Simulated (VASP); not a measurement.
# CuI (zinc blende type) in VASP: settings compared

CuI (zinc blende type) is run at these levels: HSE06, PBE; tasks: single point.

All numbers are computed with VASP 6.6.1; they aren't measurements. Logs are shortened: lines on timing, memory, paths and dates and some standing lists are left out, and cuts for length are marked.

## (1) The cell of the first run

Symmetry: R3m, No. 160, trigonal system. Conventional cell: a = 4.306 Å, b = 4.306 Å, c = 10.548 Å, α = 90.00°, β = 90.00°, γ = 120.00°. Within 3.4 Å of Cu (site symmetry 3m) lie 4 I at 2.58 to 2.66 Å. I (site symmetry 3m) has 4 Cu at 2.58 to 2.66 Å within 3.4 Å.

## (2) Single point, HSE06

POSCAR

```
CuI
1.0
    0.0000000000      3.0450000000      3.0450000000
    3.0450000000      0.0000000000      3.0450000000
    3.0450000000      3.0450000000      0.0000000000
Cu I
1 1
Direct
    0.0056881800      0.0056881800      0.0056881800
    0.2500000000      0.2500000000      0.2500000000
```

INCAR.step1

```
PREC = Accurate ; ENCUT = 520
EDIFF = 1E-5 ; ISMEAR = -1
SIGMA = 0.05 ; LREAL = False
LASPH = True ; NELM = 80
ALGO = Normal ; ISIF = 2
LWAVE = True ; GGA = PE
NBANDS = 16
```

INCAR.step2

```
PREC = Accurate ; ENCUT = 520
EDIFF = 1E-6 ; ISMEAR = -1
SIGMA = 0.05 ; LREAL = False
LASPH = True ; NELM = 80
ALGO = Normal ; ISIF = 2
LWAVE = False ; LCHARG = True
GGA = PE ; LHFCALC = True
HFSCREEN = 0.2079 ; PRECFOCK = Normal
LELF = True ; LVHAR = True
ISTART = 1 ; NBANDS = 16
```

KPOINTS

```
Automatic mesh
0
Gamma
  4 4 4
```

Potentials or basis: VASP PAW PBE potentials, release 64 (Cu, I).

On the command line:

```
cat potpaw_PBE.64/Cu/POTCAR potpaw_PBE.64/I/POTCAR > POTCAR
cp INCAR.step1 INCAR
mpirun -np 1 vasp_std > vasp.out
cp INCAR.step2 INCAR
mpirun -np 1 vasp_std > vasp.out
```

OUTCAR:

```text
PREC = Accurate
   ENCUT = 520
   EDIFF = 1E-6
   ISMEAR = -1
   LREAL = False
   LASPH = True
   NELM = 80
   ISIF = 2
   GGA = PE
   LHFCALC = True
   HFSCREEN = 0.2079
   PRECFOCK = Normal
   ISTART = 1

 ion  position               nearest neighbor table
   1  0.006  0.006  0.006-   2 2.58   2 2.66   2 2.66   2 2.66
   2  0.250  0.250  0.250-   1 2.58   1 2.66   1 2.66   1 2.66

  LATTYP: Found a face centered cubic cell.
 ALAT       =     6.0900000000

  Lattice vectors:

 A1 = (   0.0000000000,   3.0450000000,   3.0450000000)
 A2 = (   3.0450000000,   0.0000000000,   3.0450000000)
 A3 = (   3.0450000000,   3.0450000000,   0.0000000000)

Analysis of symmetry for initial positions (statically):
=====================================================================
 Subroutine PRICEL returns:
 Original cell was already a primitive cell.

 Routine SETGRP: Setting up the symmetry group for a
 face centered cubic supercell.

 Subroutine GETGRP returns: Found  6 space group operations
 (whereof  6 operations were pure point group operations)
 out of a pool of 48 trial point group operations.

The static configuration has the point symmetry C_3v.

Analysis of symmetry for dynamics (positions and initial velocities):
=====================================================================
 Subroutine PRICEL returns:
 Original cell was already a primitive cell.

 Routine SETGRP: Setting up the symmetry group for a
 face centered cubic supercell.

 Subroutine GETGRP returns: Found  6 space group operations
 (whereof  6 operations were pure point group operations)
 out of a pool of 48 trial point group operations.

The dynamic configuration has the point symmetry C_3v.

 Subroutine INISYM returns: Found  6 space group operations
 (whereof  6 operations are pure point group operations),
 and found     1 'primitive' translations

----------------------------------------------------------------------------------------

                                     Primitive cell
[... 77 lines left out ...]
   ENCUT  =  520.0 eV  38.22 Ry    6.18 a.u.   8.01  8.01  8.01*2*pi/ulx,y,z
   NELM   =     80;   NELMIN=  2; NELMDL=  0     # of ELM steps
   EDIFF  = 0.1E-05   stopping-criterion for ELM
   LREAL  =      F    real-space projection
   EDIFFG = 0.1E-04   stopping-criterion for IOM
   NSW    =      0    number of steps for IOM
   IBRION =     -1    ionic relax: 0-MD 1-quasi-New 2-CG
   NFREE  =      0    steps in history (QN), initial steepest desc. (CG)
   ISIF   =      2    stress and relaxation
   ISYM   =      3    0-nonsym 1-usesym 2-fastsym
   POTIM  = 0.5000    time-step for ionic-motion
   TEBEG  =    0.0;   TEEND  =   0.0 temperature during run
   PSTRESS=    0.0 pullay stress
   NELECT =      18.0000    total number of electrons
   NUPDOWN=      -1.0000    fix difference up-down
   EMIN   =  10.00;   EMAX   =-10.00  energy-range for DOS
   EFERMI =   0.00;   METHOD = LEGACY
   ISMEAR =    -1;   SIGMA  =   0.05  broadening in eV -4-tet -1-fermi 0-gaus
   EFERMI_NEDOS =   21; number of points for ismear=-14 and -15
   IALGO  =     38    algorithm
   IMIX   =      1    mixing-type and parameters
     AMIX     =   0.40;   BMIX     =  1.00
     AMIX_MAG =   1.60;   BMIX_MAG =  1.00
  volume/ion in A,a.u.               =      28.23       190.53
  Fermi-wavevector in a.u.,A,eV,Ry     =   1.118326  2.113329 17.016164  1.250653
  Thomas-Fermi vector in A             =   2.254956
   LORBIT       =      0    0 simple, 1 ext, 2 COOP (PROOUT), +10 PAW based schemes
   GGA     = PE    functional components
   LHFCALC =     T    Hartree Fock is set to
   PRECFOCK=normal    Normal, Fast or Accurate (Low or Medium for compatibility)
   ENCUT4O =  -1.0   cutoff for four orbital integrals eV
   NKREDX  =     1    reduce k-point grid by
   NKREDY  =     1    reduce k-point grid by
   NKREDZ  =     1    reduce k-point grid by
   AEXX    =    0.2500 exact exchange contribution
   HFSCREEN=    0.2079 screening length (either q_TF or 0.3 A-1)
   HFSCREENC=   0.2079 screening length for correlation (either q_TF or 0.3 A-1)
   ENCUTFOCK=  -1.0 apply spherical cutoff to Coloumb kernel
   IVDW    =     0    specifies the selected vdW correction
   LEPSILON=     F    determine dielectric tensor
   LRPA    =     F    only Hartree local field effects (RPA)
 non-spin polarized calculation
  energy-cutoff  :      520.00
  volume of cell :       56.47
 maximum number of plane-waves:      1540
  NGX = 28; NGY = 28; NGZ = 28

 number of electron      17.9999997 magnetization

 Free energy of the ion-electron system (eV)
  ---------------------------------------------------
  ext. energy  EPLUGINS =         0.00000000
  ---------------------------------------------------
  free energy    TOTEN  =        -6.43333934 eV

  energy without entropy =       -6.43333934  energy(sigma->0) =       -6.43333934

 E-fermi :   4.3976     XC(G=0):  -7.3621

 val. band max:        3.3469356531   @ k =   0.0000   0.0000   0.0000
 cond. band min:       5.8966674548   @ k =   0.0000   0.0000   0.0000
 fundamental gap:      2.5497318017
 Fermi energy:         4.3975740450

 k-point     1 :       0.0000    0.0000    0.0000
  band No.  band energies     occupation
      1     -11.3245      2.00000
      2      -0.6690      2.00000
      3      -0.5425      2.00000
      4      -0.5425      2.00000
      5       0.9057      2.00000
      6       0.9057      2.00000
[... 224 lines left out ...]
      3      -1.1839      2.00000
      4      -0.4073      2.00000
      5       0.8348      2.00000
      6       1.0058      2.00000
[... 8 lines left out ...]
     15      16.5514      0.00000
     16      16.9043      0.00000

------------------------ aborting loop because EDIFF is reached ----------------------------------------

  FORCE on cell =-STRESS in cart. coord.  units (eV):
  Direction    XX          YY          ZZ          XY          YZ          ZX
  --------------------------------------------------------------------------------------
  -------------------------------------------------------------------------------------
  Total        0.0387392      0.0387392      0.0387392      0.1255920      0.1255920      0.1255920
  in kB        1.0991804      1.0991804      1.0991804      3.5635323      3.5635323      3.5635323
  external PRESSURE =       1.0991804 kB  Pullay stress =       0.0000000 kB

 VOLUME and BASIS-vectors are now :
 -----------------------------------------------------------------------------
  energy-cutoff  :      520.00
  volume of cell :       56.47
      direct lattice vectors                 reciprocal lattice vectors
     0.000000000  3.045000000  3.045000000    -0.164203612  0.164203612  0.164203612
     3.045000000  0.000000000  3.045000000     0.164203612 -0.164203612  0.164203612
     3.045000000  3.045000000  0.000000000     0.164203612  0.164203612 -0.164203612

 POSITION                                       TOTAL-FORCE (eV/Angst)
 -----------------------------------------------------------------------------------
      0.03464      0.03464      0.03464        -0.095593     -0.095593     -0.095593
      1.52250      1.52250      1.52250         0.095593      0.095593      0.095593
 -----------------------------------------------------------------------------------
    total drift:                               -0.000481     -0.000621     -0.000718

  FREE ENERGIE OF THE ION-ELECTRON SYSTEM (eV)
  ---------------------------------------------------
  free  energy   TOTEN  =        -6.4333393382 eV

  energy  without entropy=       -6.4333393381  energy(sigma->0) =       -6.43333934
```

OSZICAR.step1:

```text
N       E                     dE             d eps       ncg     rms          rms(c)
DAV:   1     0.100927154411E+03    0.10093E+03   -0.78957E+03   416   0.118E+03
DAV:   2     0.100140320760E+01   -0.99926E+02   -0.90564E+02   440   0.224E+02
DAV:   3    -0.553449101584E+01   -0.65359E+01   -0.64681E+01   520   0.639E+01
DAV:   4    -0.573016596045E+01   -0.19567E+00   -0.19561E+00   584   0.100E+01
DAV:   5    -0.573395829264E+01   -0.37923E-02   -0.37923E-02   608   0.137E+00    0.491E+00
DAV:   6    -0.565984792615E+01    0.74110E-01   -0.25880E+00   424   0.424E+01    0.329E+00
DAV:   7    -0.552555948910E+01    0.13429E+00   -0.61393E-01   472   0.251E+01    0.159E+00
DAV:   8    -0.552700788749E+01   -0.14484E-02   -0.33585E-02   616   0.259E+00    0.413E-01
DAV:   9    -0.552495063106E+01    0.20573E-02   -0.94026E-03   520   0.278E+00    0.105E-01
DAV:  10    -0.552514327065E+01   -0.19264E-03   -0.57325E-04   624   0.257E-01    0.373E-02
DAV:  11    -0.552515935948E+01   -0.16089E-04   -0.15831E-04   480   0.340E-01    0.198E-02
DAV:  12    -0.552515943977E+01   -0.80286E-07   -0.69517E-06   472   0.615E-02
   1 F= -.55251594E+01 E0= -.55251590E+01  d E =-.951164E-06
```

Wall time 24 min (1 thread of AMD EPYC 7R43 (Zen 3), shared host); peak memory 0.26 GiB.

What came out:

| Property | Result |
| --- | --- |
| Free energy | -6.4333 eV |
| Pressure | 0.1 GPa |
| Largest force | 0.166 eV/Å |
| Band gap on the k mesh | 2.55 eV |

Forces in eV/Å, atoms in the order of the input:
```
Cu  -0.096 -0.096 -0.096
I    0.096  0.096  0.096
```

Stress tensor (GPa, compression positive):
```
0.11 0.36 0.36
0.36 0.11 0.36
0.36 0.36 0.11
```

Caveat: the k points lie up to 0.45 Å⁻¹ apart; the PAW data sets were made with another functional, which shifts forces and pressure a little; spin-orbit coupling is left out, which moves the levels of the heavy elements.

## (3) Single point, HSE06

POSCAR is that of step 2.

INCAR.step1

```
SYSTEM = CuI
ALGO = Normal
EDIFF = 1E-5
ENCUT = 520
GGA = PE
ISIF = 2
ISMEAR = -1
LASPH = .True.
LCHARG = .False.
LREAL = .False.
LWAVE = .True.
NBANDS = 16
NELM = 80
PREC = Accurate
SIGMA = 0.05
```

INCAR.step2

```
SYSTEM = CuI
ALGO = Normal
EDIFF = 1E-7
ENCUT = 520
GGA = PE
HFSCREEN = 0.2079
ISIF = 2
ISMEAR = -1
ISTART = 1
LASPH = .True.
LCHARG = .False.
LHFCALC = .True.
LREAL = .False.
LWAVE = .False.
NBANDS = 16
NELM = 80
PREC = Accurate
PRECFOCK = Normal
SIGMA = 0.05
```

KPOINTS

```
k-points
0
Gamma
  4 4 4
  0 0 0
```

Potentials or basis: VASP PAW PBE potentials, release 64 (Cu, I).

On the command line:

```
cat potpaw_PBE.64/Cu/POTCAR potpaw_PBE.64/I/POTCAR > POTCAR
cp INCAR.step1 INCAR
mpirun -np 1 vasp_std > vasp.out
cp INCAR.step2 INCAR
mpirun -np 1 vasp_std > vasp.out
```

It took 39 min on 1 thread of AMD EPYC 7R43 (Zen 3), shared host; peak memory 0.26 GiB.

The run converged. Its results:

```
Free energy            : -6.4333 eV
Pressure               : 0.2 GPa
Largest force          : 0.166 eV/Å
Band gap on the k mesh : 2.55 eV
```

Forces in eV/Å, atoms in the order of the input:
```
Cu  -0.096 -0.096 -0.096
I    0.096  0.096  0.096
```

Stress tensor (GPa, compression positive):
```
0.25 0.36 0.36
0.36 0.25 0.36
0.36 0.36 0.25
```

Levels at points of the mesh, in eV from the valence-band top:
```
           k point  band 6  band 7  band 8  band 9  band 10  band 11  band 12  band 13
(0.00, 0.00, 0.00)   -2.44   -0.04   -0.04    0.00     2.55     6.30     6.30     6.34
(0.50, 0.00, 0.00)   -2.41   -2.36   -0.85   -0.76     3.55     6.68     6.90     8.76
(0.50, 0.50, 0.50)   -2.43   -2.40   -0.91   -0.91     3.64     6.85     6.85     8.84
(0.50, 0.50, 0.00)   -2.36   -2.25   -1.95   -1.87     3.90     4.27    10.75    11.44
```

Caveat: the k points lie up to 0.45 Å⁻¹ apart; the PAW data sets were made with another functional, which shifts forces and pressure a little; spin-orbit coupling is left out, which moves the levels of the heavy elements.

## (4) Single point, PBE, non-collinear spin, zero start, spin-orbit coupling

INCAR

```
SYSTEM = CuI
PREC = Accurate
ENCUT = 600
EDIFF = 1E-6
ISMEAR = -1
SIGMA = 0.02
LREAL = .FALSE.
LASPH = .TRUE.
NELM = 200
ALGO = Normal
ISIF = 2
LWAVE = .FALSE.
LCHARG = .FALSE.
MAGMOM = 0 0 0 0 0 0
LORBIT = 11
LSORBIT = .TRUE.
GGA_COMPAT = .FALSE.
LORBMOM = .TRUE.
LMAXMIX = 4
GGA = PE
NBANDS = 30
```

KPOINTS

```
Automatic mesh
0
G
  6 6 6
  0 0 0
```

Edit POSCAR of step 3 so:

```diff
@@ -8,3 +8,3 @@
 Direct
-    0.0056881800      0.0056881800      0.0056881800
+    0.0000000000      0.0000000000      0.0000000000
     0.2500000000      0.2500000000      0.2500000000
```

Potentials or basis: VASP PAW PBE potentials, release 64 (Cu, I).

On the command line:

```
cat potpaw_PBE.64/Cu/POTCAR potpaw_PBE.64/I/POTCAR > POTCAR
mpirun -np 1 vasp_ncl > vasp.out
```

OUTCAR:

```text
SYSTEM = CuI
   PREC = Accurate
   ENCUT = 600
   EDIFF = 1E-6
   ISMEAR = -1
   LREAL = .FALSE.
   LASPH = .TRUE.
   NELM = 200
   ISIF = 2
   LORBIT = 11
   LSORBIT = .TRUE.
   GGA = PE

 ion  position               nearest neighbor table
   1  0.000  0.000  0.000-   2 2.64   2 2.64   2 2.64   2 2.64
   2  0.250  0.250  0.250-   1 2.64   1 2.64   1 2.64   1 2.64

  LATTYP: Found a face centered cubic cell.
 ALAT       =     6.0900000000

  Lattice vectors:

 A1 = (   0.0000000000,   3.0450000000,   3.0450000000)
 A2 = (   3.0450000000,   0.0000000000,   3.0450000000)
 A3 = (   3.0450000000,   3.0450000000,   0.0000000000)

[... 1012 lines left out ...]
    -0.0000919    -0.0000230     0.0000000    -0.0000230     0.0000000
 l=   3
     0.0000000     0.0000000     0.0000000     0.0000000     0.0000000     0.0000000     0.0000000
     0.0000000     0.0000000     0.0000000     0.0000000     0.0000000     0.0000000     0.0000000
     0.0000000     0.0000000     0.0000000     0.0000000     0.0000000     0.0000000     0.0000000
     0.0000000     0.0000000     0.0000000     0.0000000     0.0000000     0.0000000     0.0000000
     0.0000000     0.0000000     0.0000000     0.0000000     0.0000000     0.0000000     0.0000000
     0.0000000     0.0000000     0.0000000     0.0000000     0.0000000     0.0000000     0.0000000
     0.0000000     0.0000000     0.0000000     0.0000000     0.0000000     0.0000000     0.0000000

 total charge

# of ion       s       p       d       tot
------------------------------------------
    1        0.324   0.253   9.335   9.912
    2        1.493   2.757   0.052   4.302
--------------------------------------------------
tot          1.817   3.010   9.387  14.213

 magnetization (x)

# of ion       s       p       d       tot
------------------------------------------
    1        0.000  -0.000  -0.000  -0.000
    2        0.000  -0.000  -0.000  -0.000
--------------------------------------------------
tot          0.000  -0.000  -0.000  -0.000

 magnetization (y)

# of ion       s       p       d       tot
------------------------------------------
    1        0.000  -0.000   0.000  -0.000
    2        0.000  -0.000   0.000  -0.000
--------------------------------------------------
tot          0.000  -0.000   0.000  -0.000

 magnetization (z)

# of ion       s       p       d       tot
------------------------------------------
    1       -0.000  -0.000   0.000  -0.000
    2        0.000   0.000   0.000   0.000
--------------------------------------------------
tot         -0.000  -0.000   0.000  -0.000
```

OSZICAR:

```text
N       E                     dE             d eps       ncg     rms          rms(c)
DAV:   1     0.147284202262E+03    0.14728E+03   -0.80149E+03  1320   0.144E+03
DAV:   2     0.111205532825E+02   -0.13616E+03   -0.12677E+03  1332   0.310E+02
DAV:   3    -0.503800149661E+01   -0.16159E+02   -0.15681E+02  1660   0.121E+02
DAV:   4    -0.587230154325E+01   -0.83430E+00   -0.83163E+00  1844   0.245E+01
DAV:   5    -0.590106173867E+01   -0.28760E-01   -0.28757E-01  1920   0.430E+00    0.625E+00
DAV:   6    -0.582137721241E+01    0.79685E-01   -0.26150E+00  1616   0.463E+01    0.394E+00
DAV:   7    -0.569090157847E+01    0.13048E+00   -0.65656E-01  1616   0.282E+01    0.229E+00
DAV:   8    -0.569499547106E+01   -0.40939E-02   -0.49689E-02  2106   0.364E+00    0.982E-01
DAV:   9    -0.569139287184E+01    0.36026E-02   -0.85047E-03  1790   0.278E+00    0.275E-01
DAV:  10    -0.569097355767E+01    0.41931E-03   -0.18831E-03  2094   0.106E+00    0.174E-01
DAV:  11    -0.569107280196E+01   -0.99244E-04   -0.52870E-04  1968   0.341E-01    0.111E-01
DAV:  12    -0.569107446021E+01   -0.16583E-05   -0.37797E-05  1968   0.154E-01    0.557E-02
DAV:  13    -0.569107431785E+01    0.14236E-06   -0.28865E-06  1936   0.278E-02
   1 F= -.56910743E+01 E0= -.56910743E+01  d E =-.238611E-10  mag=     0.0000    -0.0000     0.0000
```

stdout:

```text
POSCAR found type information on POSCAR CuI
 POSCAR found :  2 types and       2 ions
 scaLAPACK will be used
 LDA part: xc-table for (Slater+PW92), standard interpolation
 POSCAR, INCAR and KPOINTS ok, starting setup
 FFT: planning ... GRIDC
 FFT: planning ... GRID_SOFT
 FFT: planning ... GRID
 WAVECAR not read
 entering main loop
```

Run time: 5 min. Hardware: 1 thread of Intel Xeon 8259CL, shared host; peak memory 0.41 GiB.

What came out:

```
Free energy                                           : -5.6911 eV
Pressure                                              : 0.2 GPa
Net moment                                            : 0.00 μB per cell
Valence electrons inside the program's atomic spheres : Cu 9.91; I 4.30
```

Moments on the atoms (μB; x, y, z):
```
Cu  0.00 0.00 0.00
I   0.00 0.00 0.00
```

## (5) Single point, PBE

INCAR

```
SYSTEM = CuI
  PREC = Accurate
  ENCUT = 520
  EDIFF = 1E-7
  ISMEAR = -1
  SIGMA = 0.02
  LREAL = .False.
  LASPH = .True.
  NELM = 80
  ALGO = Normal
  ISIF = 2
  LWAVE = .False.
  LCHARG = .True.
  GGA = PE
  LELF = .True.
  LVHAR = .True.
  NBANDS = 16
```

KPOINTS

```
Automatic mesh
0
Gamma
  6 6 6
  0 0 0
```

POSCAR is that of step 4.

On the command line:

```
cat potpaw_PBE.64/Cu/POTCAR potpaw_PBE.64/I/POTCAR > POTCAR
mpirun -np 1 vasp_std > vasp.out
```

Run time: 16 s. Hardware: 1 thread of AMD EPYC 7R13 (Zen 3), shared host; peak memory 0.14 GiB.

It converged, with:

```yaml
Free_energy: -5.5603 eV
Pressure: -0.2 GPa
Band_gap_on_the_k_mesh: 1.11 eV
```

Levels at points of the mesh, in eV from the valence-band top:
| k point | band 7 | band 8 | band 9 | band 10 | band 11 | band 12 |
| --- | --- | --- | --- | --- | --- | --- |
| (0.00, 0.00, 0.00) | 0.00 | 0.00 | 0.00 | 1.11 | 4.88 | 4.88 |
| (0.50, 0.00, 0.00) | -1.73 | -0.69 | -0.69 | 2.15 | 5.41 | 5.41 |
| (0.50, 0.50, 0.00) | -1.71 | -1.45 | -1.45 | 2.74 | 2.91 | 9.10 |

Caveat: spin-orbit coupling is left out, which moves the levels of the heavy elements.

## (6) Summary

```tsv
level	spin	cell	k mesh	cutoff (eV)	smearing	grid for exact exchange (PRECFOCK)	share of exact exchange	screening parameter	gap on the mesh (eV)	pressure (GPa)
HSE06	off	as given, atomic positions A	4 × 4 × 4	520	fermi-dirac 0.05 eV	Normal	0.25	0.2079 1/Å	2.55	0.2
PBE	non-collinear, zero start, SOC	as given, atomic positions B	6 × 6 × 6	600	fermi-dirac 0.02 eV	-	-	-	-	0.2
PBE	off	as given, atomic positions B	6 × 6 × 6	520	fermi-dirac 0.02 eV	-	-	-	1.11	-0.2
```

Alike in all rows: task single point; potentials or basis VASP PAW PBE potentials, release 64 (Cu, I).

Caveats: some runs use coarse meshes; spin-orbit coupling is left out, which moves the levels of the heavy elements (at least some runs); the PAW data sets were made with another functional, which shifts forces and pressure a little (at least some runs).

Total energies depend on the potentials used, so only differences within one code and one set of settings carry meaning.
